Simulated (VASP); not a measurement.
The system is FeIr.

```
Fe Ir
1.0
     1.35843    0.78429    4.24978
    -1.35843    0.78429    4.24978
     0.00000   -1.56858    4.24978
Fe Ir
1 1
Direct
  0.00000 0.00000 0.00000
  0.50000 0.50000 0.50000
```

Base run:

```yaml
Program: VASP 6.6.1
Functional: PBE
Potentials_or_basis: VASP PAW PBE potentials, release 64 (Fe, Ir)
Cutoff: 520 eV
k_mesh: 14 × 14 × 14
Occupations: fermi-dirac, width 0.05 eV
Spin: no spin polarisation
```

Its results: pressure -18.6 GPa.

Problem. The run is repeated on the same cell with these changes: spin from no spin polarisation to collinear spin, ferromagnetic start; further incar settings from ALGO = Normal; EDIFF = 1e-06; NBANDS = 16 to ALGO = Fast; EDIFF = 1e-07; NBANDS = 20. What comes out?

Solution. Pressure -3.9 GPa; net moment 2.77 μB per cell; site moments Fe +2.60; Ir +0.15 μB.

Caveats: the cell stands under tension.

Timing: of two timed runs behind this (PBE single point; inputs of 2 atoms), the shorter needed 1.7 min of wall time and the longer 5.8 min, on one MPI rank of Intel Xeon 6975P-C (Granite Rapids). Launch command: `mpirun -np 1 vasp_std > vasp.out`. The hosts were shared with other jobs.
